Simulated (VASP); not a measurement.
# KPrBr4 (P4/mmm) in VASP: a series of runs

The runs below take KPrBr4 through single point, with PBE.

Program: VASP 6.6.1. These are calculated values, not measurements. Logs are shortened: lines on timing, memory, paths and dates and some standing lists are left out, and cuts for length are marked.

## Step 1: The cell of the first run

Symmetry: P4/mmm, No. 123, tetragonal system. The conventional cell has a = 5.015 Å, b = 5.015 Å, c = 7.099 Å, α = 90.00°, β = 90.00°, γ = 90.00°. Within 4.0 Å of K (site symmetry 4/mmm) lie 8 Br at 3.06 Å. Pr (site symmetry 4/mmm) has 8 Br at 3.09 Å within 4.1 Å. Within 4.0 Å of Br (site symmetry 2mm) lie 2 K at 3.06 Å and 2 Pr at 3.09 Å and 6 Br at 3.50 to 3.60 Å.

The cell was generated, and may not be a known phase.

## Step 2: Single point, PBE

INCAR

```
PREC = Accurate ; ENCUT = 500
EDIFF = 1E-6 ; ISMEAR = 0
SIGMA = 0.1 ; LREAL = False
LASPH = True ; NELM = 200
ALGO = Normal ; ISIF = 2
LWAVE = False ; LCHARG = False
GGA = PE ; NBANDS = 33
GGA_COMPAT = False ; LMAXMIX = 6
```

KPOINTS

```
regular mesh
0
Gamma
  4 4 4
```

POSCAR

```
KPrBr4
1.0
    5.0150628500      0.0000000000      0.0000000000
    0.0000000000      5.0150628500      0.0000000000
    0.0000000000      0.0000000000      7.0994603000
K Pr Br
1 1 4
Direct
    0.5000000000      0.5000000000      0.5000000000
    0.0000000000      0.0000000000      0.0000000000
    0.5000000000      0.0000000000      0.7464669900
    0.0000000000      0.5000000000      0.2535330100
    0.5000000000      0.0000000000      0.2535330100
    0.0000000000      0.5000000000      0.7464669900
```

Potentials or basis: VASP PAW PBE potentials, release 64 (K_sv, Pr_3, Br), 4f in core.

Launch:

```
$ cat potpaw_PBE.64/K_sv/POTCAR potpaw_PBE.64/Pr_3/POTCAR potpaw_PBE.64/Br/POTCAR > POTCAR
$ mpirun -np 1 vasp_std > vasp.out
```

OUTCAR:

```text
PREC = Accurate
   ENCUT = 500
   EDIFF = 1E-6
   ISMEAR = 0
   LREAL = False
   LASPH = True
   NELM = 200
   ISIF = 2
   GGA = PE

 ion  position               nearest neighbor table
   1  0.500  0.500  0.500-   3 3.06   4 3.06   5 3.06   6 3.06   3 3.06   5 3.06   4 3.06   6 3.06

   2  0.000  0.000  0.000-   3 3.09   4 3.09   5 3.09   6 3.09   4 3.09   6 3.09   3 3.09   5 3.09

   3  0.500  0.000  0.746-   1 3.06   1 3.06   2 3.09   2 3.09
   4  0.000  0.500  0.254-   1 3.06   1 3.06   2 3.09   2 3.09
   5  0.500  0.000  0.254-   1 3.06   1 3.06   2 3.09   2 3.09
   6  0.000  0.500  0.746-   1 3.06   1 3.06   2 3.09   2 3.09

  LATTYP: Found a simple tetragonal cell.
 ALAT       =     5.0150628500
 C/A-ratio  =     1.4156273834

  Lattice vectors:

 A1 = (   5.0150628500,   0.0000000000,   0.0000000000)
 A2 = (   0.0000000000,   5.0150628500,   0.0000000000)
 A3 = (   0.0000000000,   0.0000000000,   7.0994603000)

Analysis of symmetry for initial positions (statically):
=====================================================================
 Subroutine PRICEL returns:
 Original cell was already a primitive cell.

 Routine SETGRP: Setting up the symmetry group for a
 simple tetragonal supercell.

 Subroutine GETGRP returns: Found 16 space group operations
 (whereof 16 operations were pure point group operations)
 out of a pool of 16 trial point group operations.

The static configuration has the point symmetry D_4h.

Analysis of symmetry for dynamics (positions and initial velocities):
=====================================================================
 Subroutine PRICEL returns:
 Original cell was already a primitive cell.

 Routine SETGRP: Setting up the symmetry group for a
 simple tetragonal supercell.

 Subroutine GETGRP returns: Found 16 space group operations
 (whereof 16 operations were pure point group operations)
 out of a pool of 16 trial point group operations.

The dynamic configuration has the point symmetry D_4h.

 Subroutine INISYM returns: Found 16 space group operations
 (whereof 16 operations are pure point group operations),
 and found     1 'primitive' translations

----------------------------------------------------------------------------------------

                                     Primitive cell

  volume of cell :     178.5575

  direct lattice vectors                    reciprocal lattice vectors
[... 90 lines left out ...]
   EDIFFG = 0.1E-04   stopping-criterion for IOM
   NSW    =      0    number of steps for IOM
   IBRION =     -1    ionic relax: 0-MD 1-quasi-New 2-CG
   NFREE  =      0    steps in history (QN), initial steepest desc. (CG)
   ISIF   =      2    stress and relaxation
   ISYM   =      2    0-nonsym 1-usesym 2-fastsym
   POTIM  = 0.5000    time-step for ionic-motion
   TEBEG  =    0.0;   TEEND  =   0.0 temperature during run
   PSTRESS=    0.0 pullay stress
   NELECT =      48.0000    total number of electrons
   NUPDOWN=      -1.0000    fix difference up-down
   EMIN   =  10.00;   EMAX   =-10.00  energy-range for DOS
   EFERMI =   0.00;   METHOD = LEGACY
   ISMEAR =     0;   SIGMA  =   0.10  broadening in eV -4-tet -1-fermi 0-gaus
   EFERMI_NEDOS =   21; number of points for ismear=-14 and -15
   IALGO  =     38    algorithm
   IMIX   =      4    mixing-type and parameters
     AMIX     =   0.40;   BMIX     =  1.00
     AMIX_MAG =   1.60;   BMIX_MAG =  1.00
  volume/ion in A,a.u.               =      29.76       200.83
  Fermi-wavevector in a.u.,A,eV,Ry     =   1.056564  1.996617 15.188562  1.116328
  Thomas-Fermi vector in A             =   2.191805
   LORBIT       =      0    0 simple, 1 ext, 2 COOP (PROOUT), +10 PAW based schemes
   GGA     = PE    functional components
   LHFCALC =     F    Hartree Fock is set to
   AEXX    =    0.0000 exact exchange contribution
   IVDW    =     0    specifies the selected vdW correction
   LEPSILON=     F    determine dielectric tensor
   LRPA    =     F    only Hartree local field effects (RPA)
 non-spin polarized calculation
 Gauss-broadening in eV      SIGMA  =   0.10
  energy-cutoff  :      500.00
  volume of cell :      178.56
 maximum number of plane-waves:      4560
 NGX is ok and might be reduce to    40

 number of electron      47.9999991 magnetization

 Free energy of the ion-electron system (eV)
  ---------------------------------------------------
  ext. energy  EPLUGINS =         0.00000000
  ---------------------------------------------------
  free energy    TOTEN  =       -22.65514852 eV

  energy without entropy =      -22.65514852  energy(sigma->0) =      -22.65514852

 E-fermi :   1.6495     XC(G=0):  -8.5917

 val. band max:        1.1263497632   @ k =   0.5000   0.5000   0.0000
 cond. band min:       3.6245477654   @ k =   0.0000   0.0000   0.0000
 fundamental gap:      2.4981980022
 Fermi energy:         1.6494636048

 k-point     1 :       0.0000    0.0000    0.0000
  band No.  band energies     occupation
      1     -35.1705      2.00000
      2     -26.8816      2.00000
      3     -17.1489      2.00000
      4     -17.0250      2.00000
      5     -17.0250      2.00000
      6     -13.0748      2.00000
[... 637 lines left out ...]
     32       8.7539      0.00000
     33       8.7543      0.00000

------------------------ aborting loop because EDIFF is reached ----------------------------------------

  FORCE on cell =-STRESS in cart. coord.  units (eV):
  Direction    XX          YY          ZZ          XY          YZ          ZX
  --------------------------------------------------------------------------------------
  -------------------------------------------------------------------------------------
  Total        4.5560301      4.5560301      4.5999476      0.0000000     -0.0000000      0.0000000
  in kB       40.8807701     40.8807701     41.2748373      0.0000000     -0.0000000      0.0000000
  external PRESSURE =      41.0121259 kB  Pullay stress =       0.0000000 kB

 VOLUME and BASIS-vectors are now :
 -----------------------------------------------------------------------------
  energy-cutoff  :      500.00
  volume of cell :      178.56
      direct lattice vectors                 reciprocal lattice vectors
     5.015062850  0.000000000  0.000000000     0.199399296  0.000000000  0.000000000
     0.000000000  5.015062850  0.000000000     0.000000000  0.199399296  0.000000000
     0.000000000  0.000000000  7.099460300     0.000000000  0.000000000  0.140855777

 POSITION                                       TOTAL-FORCE (eV/Angst)
 -----------------------------------------------------------------------------------
      2.50753      2.50753      3.54973        -0.000000     -0.000000     -0.000000
      0.00000      0.00000      0.00000        -0.000000     -0.000000     -0.000000
      2.50753      0.00000      5.29951        -0.000000      0.000000      0.800640
      0.00000      2.50753      1.79995         0.000000     -0.000000     -0.800640
      2.50753      0.00000      1.79995         0.000000      0.000000     -0.800640
      0.00000      2.50753      5.29951        -0.000000     -0.000000      0.800640
 -----------------------------------------------------------------------------------
    total drift:                                0.000000      0.000000     -0.000000

  FREE ENERGIE OF THE ION-ELECTRON SYSTEM (eV)
  ---------------------------------------------------
  free  energy   TOTEN  =       -22.6551485227 eV

  energy  without entropy=      -22.6551485227  energy(sigma->0) =      -22.65514852
```

OSZICAR:

```text
N       E                     dE             d eps       ncg     rms          rms(c)
DAV:   1     0.358622519975E+03    0.35862E+03   -0.21057E+04  1188   0.125E+03
DAV:   2     0.464490080759E+01   -0.35398E+03   -0.33957E+03  1544   0.286E+02
DAV:   3    -0.225933477286E+02   -0.27238E+02   -0.27019E+02  1800   0.747E+01
DAV:   4    -0.232549101763E+02   -0.66156E+00   -0.65980E+00  1664   0.114E+01
DAV:   5    -0.232814733614E+02   -0.26563E-01   -0.26559E-01  1743   0.164E+00    0.857E+00
DAV:   6    -0.226876040047E+02    0.59387E+00   -0.80657E-01  1348   0.436E+00    0.535E+00
DAV:   7    -0.226454723690E+02    0.42132E-01   -0.51697E-01  1678   0.328E+00    0.142E+00
DAV:   8    -0.226507953872E+02   -0.53230E-02   -0.84010E-02  1460   0.132E+00    0.308E-01
DAV:   9    -0.226534887677E+02   -0.26934E-02   -0.10384E-02  1520   0.511E-01    0.183E-01
DAV:  10    -0.226544486699E+02   -0.95990E-03   -0.15700E-03  1531   0.206E-01    0.598E-02
DAV:  11    -0.226550897834E+02   -0.64111E-03   -0.74403E-04  1355   0.124E-01    0.221E-02
DAV:  12    -0.226551271823E+02   -0.37399E-04   -0.61715E-05  1782   0.340E-02    0.147E-02
DAV:  13    -0.226551478196E+02   -0.20637E-04   -0.30067E-05  1339   0.242E-02    0.239E-03
DAV:  14    -0.226551485227E+02   -0.70305E-06   -0.21246E-06  1335   0.581E-03
   1 F= -.22655149E+02 E0= -.22655149E+02  d E =-.115399E-14
```

Run time: 1.8 min. Hardware: 1 thread of Intel Xeon Platinum 8259CL at 2.50GHz (Skylake/Cascade Lake), shared host; peak memory 0.35 GiB.

What came out:

- Free energy: -22.6551 eV
- Pressure: 4.1 GPa
- Largest force: 0.801 eV/Å
- Band gap on the k mesh: 2.50 eV (least direct gap 2.74 eV)

Forces in eV/Å, atoms in the order of the input:
```
K    0.000  0.000  0.000
Pr   0.000  0.000  0.000
Br   0.000  0.000  0.801
Br   0.000  0.000 -0.801
Br   0.000  0.000 -0.801
Br   0.000  0.000  0.801
```

Caveat: the cell stands under pressure; spin-orbit coupling is left out, which moves the levels of the heavy elements; the 4f electrons are frozen in the core, so they carry no moment and show no levels.

## Step 3: Single point, PBE

This run uses another cell than the first one, of 34.60 Å³/atom.

INCAR

```
PREC = Accurate ; ENCUT = 500
EDIFF = 1E-6 ; ISMEAR = 0
SIGMA = 0.1 ; LREAL = F
LASPH = T ; NELM = 200
ALGO = Normal ; ISIF = 2
LWAVE = F ; LCHARG = T
GGA = PE ; LELF = T
LVHAR = T ; NBANDS = 33
GGA_COMPAT = F ; LMAXMIX = 6
```

KPOINTS

```
Automatic mesh
0
Gamma
  4 4 4
```

POSCAR

```
KPrBr4
1.0
    5.1540017607      0.0000000000      0.0000000000
    0.0000000000      5.1540017607      0.0000000000
    0.0000000000      0.0000000000      7.8147296755
K Pr Br
1 1 4
Direct
    0.5000000000      0.5000000000      0.5000000000
    0.0000000000      0.0000000000      0.0000000000
    0.5000000000      0.0000000000      0.7761317641
    0.0000000000      0.5000000000      0.2238682359
    0.5000000000      0.0000000000      0.2238682359
    0.0000000000      0.5000000000      0.7761317641
```

Potentials or basis: VASP PAW PBE potentials, release 64 (K_sv, Pr_3, Br), 4f in core.

Launch:

```
$ cat potpaw_PBE.64/K_sv/POTCAR potpaw_PBE.64/Pr_3/POTCAR potpaw_PBE.64/Br/POTCAR > POTCAR
$ mpirun -np 1 vasp_std > vasp.out
```

It took 2.1 min on 1 thread of Intel Xeon Platinum 8259CL at 2.50GHz (Skylake/Cascade Lake), shared host; peak memory 0.36 GiB.

The run converged. Its results:

* Free energy: -23.2817 eV
* Pressure: 0.0 GPa
* Largest force: 0.050 eV/Å
* Band gap on the k mesh: 2.66 eV (least direct gap 2.93 eV)

Forces on the atoms (eV/Å):
```
K    0.000  0.000  0.000
Pr   0.000  0.000  0.000
Br   0.000  0.000  0.050
Br   0.000  0.000 -0.050
Br   0.000  0.000 -0.050
Br   0.000  0.000  0.050
```

Stress tensor (GPa, compression positive):
```
-0.07  0.00  0.00
 0.00 -0.07  0.00
 0.00  0.00  0.11
```

Levels at points of the mesh, in eV from the valence-band top:
```
           k point  band 20  band 21  band 22  band 23  band 24  band 25  band 26  band 27  band 28  band 29
(0.00, 0.00, 0.00)    -0.67    -0.67    -0.67    -0.67    -0.50     2.66     2.87     4.03     4.63     5.06
(0.50, 0.00, 0.00)    -1.74    -1.41    -1.36    -0.98    -0.79     2.77     3.41     4.05     4.29     5.12
(0.50, 0.50, 0.00)    -1.07    -1.07    -0.58    -0.25     0.00     2.93     3.13     3.73     3.73     4.56
(0.00, 0.00, 0.50)    -0.98    -0.68    -0.68    -0.62    -0.62     2.75     2.87     4.94     4.94     5.04
(0.50, 0.00, 0.50)    -1.64    -1.58    -1.53    -1.29    -1.16     2.83     3.39     3.91     4.76     4.93
(0.50, 0.50, 0.50)    -1.41    -1.41    -0.61    -0.19    -0.07     3.03     3.34     3.63     3.63     4.60
```

Caveat: spin-orbit coupling is left out, which moves the levels of the heavy elements; the 4f electrons are frozen in the core, so they carry no moment and show no levels. Spin polarisation is off, so any magnetic state and its effect on volume and gap are missing.

## Step 4: Single point, PBE (30.66 Å³/atom)

This run uses another cell than the first one, of 30.66 Å³/atom.

INCAR

```
PREC = Accurate
ENCUT = 500
EDIFF = 1E-6
ISMEAR = 0
SIGMA = 0.02
LREAL = F
LASPH = T
NELM = 200
ALGO = Normal
ISIF = 2
LWAVE = F
LCHARG = T
GGA = PE
LELF = T
LVHAR = T
NBANDS = 33
GGA_COMPAT = F
LMAXMIX = 6
```

KPOINTS

```
regular mesh
0
Gamma
  6 6 4
```

POSCAR

```
KPrBr4
1.0
    4.9926505735      0.0000000000      0.0000000000
    0.0000000000      4.9926505735      0.0000000000
    0.0000000000      0.0000000000      7.3792854641
K Pr Br
1 1 4
Direct
    0.5000000000      0.5000000000      0.5000000000
    0.0000000000      0.0000000000      0.0000000000
    0.5000000000      0.0000000000      0.7663894821
    0.0000000000      0.5000000000      0.2336105179
    0.5000000000      0.0000000000      0.2336105179
    0.0000000000      0.5000000000      0.7663894821
```

Launch:

```
$ cat potpaw_PBE.64/K_sv/POTCAR potpaw_PBE.64/Pr_3/POTCAR potpaw_PBE.64/Br/POTCAR > POTCAR
$ mpirun -np 1 vasp_std > vasp.out
```

It took 2.5 min on 1 thread of Intel Xeon Platinum 8259CL at 2.50GHz (Skylake/Cascade Lake), shared host; peak memory 0.35 GiB.

Results (log left out):

```yaml
Free_energy: -23.0148 eV
Pressure: 3.9 GPa
Largest_force: 0.026 eV/Å
Band_gap_on_the_k_mesh: 2.62 eV (least direct gap 3.00 eV)
```

Forces in eV/Å, atoms in the order of the input:
```
K    0.000  0.000  0.000
Pr   0.000  0.000  0.000
Br   0.000  0.000  0.026
Br   0.000  0.000 -0.026
Br   0.000  0.000 -0.026
Br   0.000  0.000  0.026
```

Stress tensor (GPa, compression positive):
```
3.90 0.00 0.00
0.00 3.90 0.00
0.00 0.00 3.83
```

Levels at points of the mesh, in eV from the valence-band top:
| k point | band 21 | band 22 | band 23 | band 24 | band 25 | band 26 | band 27 | band 28 |
| --- | --- | --- | --- | --- | --- | --- | --- | --- |
| (0.00, 0.00, 0.00) | -0.78 | -0.73 | -0.73 | -0.48 | 2.62 | 2.88 | 4.36 | 4.89 |
| (0.50, 0.00, 0.00) | -1.64 | -1.61 | -1.02 | -0.81 | 2.81 | 3.52 | 4.38 | 4.47 |
| (0.50, 0.50, 0.00) | -1.16 | -0.58 | -0.32 | 0.00 | 3.00 | 3.09 | 4.02 | 4.02 |
| (0.00, 0.00, 0.50) | -0.74 | -0.74 | -0.70 | -0.70 | 2.79 | 2.89 | 5.18 | 5.18 |
| (0.50, 0.00, 0.50) | -1.83 | -1.80 | -1.50 | -1.41 | 2.90 | 3.48 | 4.18 | 5.12 |
| (0.50, 0.50, 0.50) | -1.49 | -0.63 | -0.20 | -0.13 | 3.14 | 3.40 | 3.89 | 3.89 |

Caveat: the cell stands under pressure; spin-orbit coupling is left out, which moves the levels of the heavy elements; the 4f electrons are frozen in the core, so they carry no moment and show no levels.

## Step 5: The runs side by side

```csv
cell,k mesh,smearing,gap on the mesh (eV),pressure (GPa),largest force (eV/Å)
"a = 5.015, b = 5.015, c = 7.099 Å, 6 atoms, atomic positions A",4 × 4 × 4,gaussian 0.1 eV,2.50,4.1,0.80
"a = 5.154, b = 5.154, c = 7.815 Å, 6 atoms, atomic positions B",4 × 4 × 4,gaussian 0.1 eV,2.66,0.0,0.05
"a = 4.993, b = 4.993, c = 7.379 Å, 6 atoms, atomic positions C",6 × 6 × 4,gaussian 0.02 eV,2.62,3.9,0.03
```

Alike in all rows: task single point; level PBE; potentials or basis VASP PAW PBE potentials, release 64 (K_sv, Pr_3, Br), 4f in core; no spin polarisation; cutoff (eV) 500.

Caveats: spin-orbit coupling is left out, which moves the levels of the heavy elements; the 4f electrons are frozen in the core, so they carry no moment and show no levels; the cell stands under pressure (at least some runs).

Total energies depend on the potentials used, so only differences within one code and one set of settings carry meaning.
